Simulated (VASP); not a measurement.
# SbH (Fm-3m) in VASP: single point with PBEsol

Aim: the single point of SbH with PBEsol.

Everything below comes from runs of VASP 6.6.1. Logs are shortened: lines on timing, memory, paths and dates and some standing lists are left out, and cuts for length are marked.

## 1. The cell of the first run

It takes space group Fm-3m (No. 225, cubic). Conventional cell: a = 5.253 Å, b = 5.253 Å, c = 5.253 Å, α = 90.00°, β = 90.00°, γ = 90.00°. H (site symmetry m-3m) has 6 Sb at 2.63 Å within 3.5 Å. Sb (site symmetry m-3m) has 6 H at 2.63 Å within 3.5 Å.

## 2. Single point, PBEsol

POSCAR reads:

```
SbH
1.0
    0.0000000000      2.6264530000      2.6264530000
    2.6264530000      0.0000000000      2.6264530000
    2.6264530000      2.6264530000      0.0000000000
H Sb
1 1
Direct
    0.5000000000      0.5000000000      0.5000000000
    0.0000000000      0.0000000000      0.0000000000
```

INCAR.step1 reads:

```
SYSTEM = SbH
PREC = Accurate
ENCUT = 400
EDIFF = 1E-6
ISMEAR = 0
SIGMA = 0.06
LREAL = .FALSE.
LASPH = .TRUE.
NELM = 120
ALGO = Normal
ISIF = 2
LWAVE = .FALSE.
LCHARG = .TRUE.
GGA = PS
NBANDS = 10
GGA_COMPAT = .FALSE.
NEDOS = 2001
LORBIT = 11
```

KPOINTS.step1 reads:

```
regular mesh
0
G
  11 11 11
  0 0 0
```

INCAR.step2 reads:

```
SYSTEM = SbH
PREC = Accurate
ENCUT = 400
EDIFF = 1E-6
ISMEAR = -5
SIGMA = 0.06
LREAL = .FALSE.
LASPH = .TRUE.
NELM = 120
ALGO = Normal
ISIF = 2
LWAVE = .FALSE.
LCHARG = .FALSE.
GGA = PS
LORBIT = 10
NEDOS = 1001
ICHARG = 11
GGA_COMPAT = .FALSE.
```

KPOINTS.step2 reads:

```
regular mesh
0
G
  17 17 17
  0 0 0
```

Potentials or basis: VASP PAW PBE potentials, release 64 (H, Sb).

On the command line:

```bash
> cat potpaw_PBE.64/H/POTCAR potpaw_PBE.64/Sb/POTCAR > POTCAR
> cp INCAR.step1 INCAR
> cp KPOINTS.step1 KPOINTS
> mpirun -np 1 vasp_std > vasp.out
> cp INCAR.step2 INCAR
> cp KPOINTS.step2 KPOINTS
> mpirun -np 1 vasp_std > vasp.out
```

OUTCAR:

```text
SYSTEM = SbH
   PREC = Accurate
   ENCUT = 400
   EDIFF = 1E-6
   ISMEAR = -5
   LREAL = .FALSE.
   LASPH = .TRUE.
   NELM = 120
   ISIF = 2
   GGA = PS
   LORBIT = 10
   ICHARG = 11

 ion  position               nearest neighbor table
   1  0.500  0.500  0.500-
   2  0.000  0.000  0.000-

  LATTYP: Found a face centered cubic cell.
 ALAT       =     5.2529060000

  Lattice vectors:

 A1 = (   0.0000000000,   2.6264530000,   2.6264530000)
 A2 = (   2.6264530000,   0.0000000000,   2.6264530000)
 A3 = (   2.6264530000,   2.6264530000,   0.0000000000)

Analysis of symmetry for initial positions (statically):
=====================================================================
 Subroutine PRICEL returns:
 Original cell was already a primitive cell.

 Routine SETGRP: Setting up the symmetry group for a
 face centered cubic supercell.

 Subroutine GETGRP returns: Found 48 space group operations
 (whereof 48 operations were pure point group operations)
 out of a pool of 48 trial point group operations.

The static configuration has the point symmetry O_h .

Analysis of symmetry for dynamics (positions and initial velocities):
=====================================================================
 Subroutine PRICEL returns:
 Original cell was already a primitive cell.

 Routine SETGRP: Setting up the symmetry group for a
 face centered cubic supercell.

 Subroutine GETGRP returns: Found 48 space group operations
 (whereof 48 operations were pure point group operations)
 out of a pool of 48 trial point group operations.

The dynamic configuration has the point symmetry O_h .

 Subroutine INISYM returns: Found 48 space group operations
 (whereof 48 operations are pure point group operations),
 and found     1 'primitive' translations

----------------------------------------------------------------------------------------

                                     Primitive cell

  volume of cell :      36.2359

  direct lattice vectors                    reciprocal lattice vectors
     0.000000000  2.626453000  2.626453000    -0.190370816  0.190370816  0.190370816
     2.626453000  0.000000000  2.626453000     0.190370816 -0.190370816  0.190370816
     2.626453000  2.626453000  0.000000000     0.190370816  0.190370816 -0.190370816

  length of vectors
     3.714365454  3.714365454  3.714365454     0.329731925  0.329731925  0.329731925

  position of ions in fractional coordinates (direct lattice)
     0.500000000  0.500000000  0.500000000
     0.000000000  0.000000000  0.000000000

  ion indices of the primitive-cell ions
   primitive index   ion index
                 1           1
                 2           2

----------------------------------------------------------------------------------------

 KPOINTS: regular mesh

Automatic generation of k-mesh.
 Grid dimensions read from file:
 generate k-points for:   17   17   17

 Generating k-lattice:

  Cartesian coordinates                     Fractional coordinates (reciprocal lattice)
    -0.011198283  0.011198283  0.011198283     0.058823529  0.000000000  0.000000000
     0.011198283 -0.011198283  0.011198283     0.000000000  0.058823529  0.000000000
     0.011198283  0.011198283 -0.011198283     0.000000000  0.000000000  0.058823529

  Length of vectors
     0.019395996  0.019395996  0.019395996

  Shift w.r.t. Gamma in fractional coordinates (k-lattice)
     0.000000000  0.000000000  0.000000000

 TETIRR: Found    693 inequivalent tetrahedra from    29478

 Subroutine IBZKPT returns following result:
 ===========================================

 Found    165 irreducible k-points:

 Following reciprocal coordinates:
            Coordinates               Weight
  0.000000  0.000000  0.000000      1.000000
  0.058824  0.000000  0.000000      8.000000
  0.117647  0.000000  0.000000      8.000000
  0.176471  0.000000  0.000000      8.000000
  0.235294  0.000000  0.000000      8.000000
  0.294118  0.000000  0.000000      8.000000
[... 16 lines left out ...]
 -0.176471  0.058824  0.000000     24.000000
 -0.117647  0.058824  0.000000     24.000000
 [... further k-points ...]
   k-points           NKPTS =    165   k-points in BZ     NKDIM =    165   number of bands    NBANDS=      7
   number of dos      NEDOS =   1001   number of ions     NIONS =      2
   total plane-waves  NPLWV =  13824
   dimension x,y,z NGX =    24 NGY =   24 NGZ =   24
   dimension x,y,z NGXF=    48 NGYF=   48 NGZF=   48
   ions per type =               1   1
   NGX,Y,Z   is equivalent  to a cutoff of  10.74, 10.74, 10.74 a.u.
   NGXF,Y,Z  is equivalent  to a cutoff of  21.48, 21.48, 21.48 a.u.
 SYSTEM =  SbH
   PREC   = accura    normal or accurate (medium, high low for compatibility)
   ISTART =      0    job   : 0-new  1-cont  2-samecut
   ICHARG =     11    charge: 1-file 2-atom 10-const
   ISPIN  =      1    spin polarized calculation?
   LNONCOLLINEAR =      F non collinear calculations
   LSORBIT =      F    spin-orbit coupling
   LASPH  =      T    aspherical Exc in radial PAW
   ENCUT  =  400.0 eV  29.40 Ry    5.42 a.u.   6.06  6.06  6.06*2*pi/ulx,y,z
   NELM   =    120;   NELMIN=  2; NELMDL=  0     # of ELM steps
   EDIFF  = 0.1E-05   stopping-criterion for ELM
   LREAL  =      F    real-space projection
   EDIFFG = 0.1E-04   stopping-criterion for IOM
   NSW    =      0    number of steps for IOM
   IBRION =     -1    ionic relax: 0-MD 1-quasi-New 2-CG
   NFREE  =      0    steps in history (QN), initial steepest desc. (CG)
   ISIF   =      2    stress and relaxation
   ISYM   =      2    0-nonsym 1-usesym 2-fastsym
   POTIM  = 0.5000    time-step for ionic-motion
   TEBEG  =    0.0;   TEEND  =   0.0 temperature during run
   PSTRESS=    0.0 pullay stress
   NELECT =       6.0000    total number of electrons
   NUPDOWN=      -1.0000    fix difference up-down
   EMIN   =  10.00;   EMAX   =-10.00  energy-range for DOS
   EFERMI =   0.00;   METHOD = LEGACY
   ISMEAR =    -5;   SIGMA  =   0.06  broadening in eV -4-tet -1-fermi 0-gaus
   EFERMI_NEDOS =   21; number of points for ismear=-14 and -15
   IALGO  =     38    algorithm
   IMIX   =      4    mixing-type and parameters
     AMIX     =   0.40;   BMIX     =  1.00
     AMIX_MAG =   1.60;   BMIX_MAG =  1.00
  volume/ion in A,a.u.               =      18.12       122.27
  Fermi-wavevector in a.u.,A,eV,Ry     =   0.898971  1.698809 10.995529  0.808149
  Thomas-Fermi vector in A             =   2.021747
   LORBIT       =     10    0 simple, 1 ext, 2 COOP (PROOUT), +10 PAW based schemes
   GGA     = PS    functional components
   LHFCALC =     F    Hartree Fock is set to
   AEXX    =    0.0000 exact exchange contribution
   IVDW    =     0    specifies the selected vdW correction
   LEPSILON=     F    determine dielectric tensor
   LRPA    =     F    only Hartree local field effects (RPA)
 non-spin polarized calculation
 Fermi weights with tetrahedron method with Bloechl corrections
  energy-cutoff  :      400.00
  volume of cell :       36.24
 maximum number of plane-waves:       673

 number of electron       6.0000001 magnetization

 Free energy of the ion-electron system (eV)
  ---------------------------------------------------
  ext. energy  EPLUGINS =         0.00000000
  ---------------------------------------------------
  free energy    TOTEN  =        -6.24423324 eV

  energy without entropy =       -6.24423324  energy(sigma->0) =       -6.24423324

 E-fermi :   5.6973     XC(G=0):  -9.6650

 val. band max:        5.7795408138   @ k =  -0.4706   0.3529   0.0000
 cond. band min:       5.6156370183   @ k =   0.4706   0.4118   0.0000
 fundamental gap:     -0.1639037955
 Fermi energy:         5.6973132541

 k-point     1 :       0.0000    0.0000    0.0000
  band No.  band energies     occupation
      1      -6.1686      2.00000
      2       6.5337      0.00000
      3       8.6569      0.00000
      4       8.6569      0.00000
      5       8.6569      0.00000
      6      14.3168      0.00000
      7      14.3168      0.00000

 k-point     2 :       0.0588    0.0000    0.0000
  band No.  band energies     occupation
      1      -6.1156      2.00000
      2       6.2031     -0.22589
      3       8.6126      0.00000
      4       8.6126      0.00000
      5       8.7102      0.00000
      6      13.9835      0.00000
      7      14.4161      0.00000

 k-point     3 :       0.1176    0.0000    0.0000
  band No.  band energies     occupation
      1      -5.9572      2.00000
      2       5.3872      2.03006
      3       8.4931      0.00000
      4       8.4931      0.00000
      5       8.7582      0.00000
      6      13.6091      0.00000
      7      14.6468      0.00000

 k-point     4 :       0.1765    0.0000    0.0000
  band No.  band energies     occupation
      1      -5.6955      2.00000
      2       4.3332      2.00000
      3       8.3296      0.00000
      4       8.3296      0.00000
      5       8.7194      0.00000
      6      13.2924      0.00000
      7      14.6731      0.00000

 k-point     5 :       0.2353    0.0000    0.0000
  band No.  band energies     occupation
      1      -5.3348      2.00000
      2       3.1917      2.00000
      3       8.1551      0.00000
      4       8.1551      0.00000
      5       8.6233      0.00000
      6      12.9222      0.00000
      7      14.2645      0.00000
[... 161 lines left out ...]
 k-point    22 :      -0.2353    0.0588    0.0000
  band No.  band energies     occupation
      1      -5.1488      2.00000
      2       2.8093      2.00000
      3       7.3487      0.00000
      4       8.3429      0.00000
      5       8.7330      0.00000
      6      12.8839      0.00000
      7      13.8883      0.00000

 k-point    23 :      -0.1765    0.0588    0.0000
  band No.  band energies     occupation
      1      -5.5399      2.00000
      2       3.9197      2.00000
      3       7.5666      0.00000
      4       8.5207      0.00000
      5       8.8698      0.00000
      6      13.2461      0.00000
      7      14.3678      0.00000

 k-point    24 :      -0.1176    0.0588    0.0000
  band No.  band energies     occupation
      1      -5.8347      2.00000
      2       4.9477      2.00941
      3       7.8692      0.00000
      4       8.6432      0.00000
      5       8.9314      0.00000
      6      13.4853      0.00000
      7      14.5927      0.00000

 [... further k-points ...]

------------------------ aborting loop because EDIFF is reached ----------------------------------------

  FORCE on cell =-STRESS in cart. coord.  units (eV):
  Direction    XX          YY          ZZ          XY          YZ          ZX
  --------------------------------------------------------------------------------------
  -------------------------------------------------------------------------------------
  Total       -2.4288928     -2.4288928     -2.4288928      0.0000000      0.0000000      0.0000000
  in kB     -107.3940058   -107.3940058   -107.3940058      0.0000000      0.0000000      0.0000000
  external PRESSURE =    -107.3940058 kB  Pullay stress =       0.0000000 kB

 VOLUME and BASIS-vectors are now :
 -----------------------------------------------------------------------------
  energy-cutoff  :      400.00
  volume of cell :       36.24
      direct lattice vectors                 reciprocal lattice vectors
     0.000000000  2.626453000  2.626453000    -0.190370816  0.190370816  0.190370816
     2.626453000  0.000000000  2.626453000     0.190370816 -0.190370816  0.190370816
     2.626453000  2.626453000  0.000000000     0.190370816  0.190370816 -0.190370816

 POSITION                                       TOTAL-FORCE (eV/Angst)
 -----------------------------------------------------------------------------------
      2.62645      2.62645      2.62645         0.000000      0.000000      0.000000
      0.00000      0.00000      0.00000        -0.000000     -0.000000     -0.000000
 -----------------------------------------------------------------------------------
    total drift:                                0.000000     -0.000000     -0.000000

  FREE ENERGIE OF THE ION-ELECTRON SYSTEM (eV)
  ---------------------------------------------------
  free  energy   TOTEN  =        -6.2442332402 eV

  energy  without entropy=       -6.2442332402  energy(sigma->0) =       -6.24423324

 total charge

# of ion       s       p       d       tot
------------------------------------------
    1        0.388   0.008   0.000   0.396
    2        1.279   0.931   0.030   2.239
--------------------------------------------------
tot          1.667   0.939   0.030   2.635
```

It took 38 s on 1 thread of Intel Xeon 8259CL, shared host; peak memory 0.13 GiB.

Results:

| Item | Value |
| --- | --- |
| Valence electrons inside the program's atomic spheres | H 0.40; Sb 2.24 |

Levels at points of the mesh, in eV from the Fermi level:
| k point | band 1 | band 2 | band 3 | band 4 | band 5 | band 6 | band 7 |
| --- | --- | --- | --- | --- | --- | --- | --- |
| (0.00, 0.00, 0.00) | -11.87 | 0.84 | 2.96 | 2.96 | 2.96 | 8.62 | 8.62 |

Caveat: the PAW data sets were made with another functional, which shifts forces and pressure a little; spin-orbit coupling is left out, which moves the levels of the heavy elements.
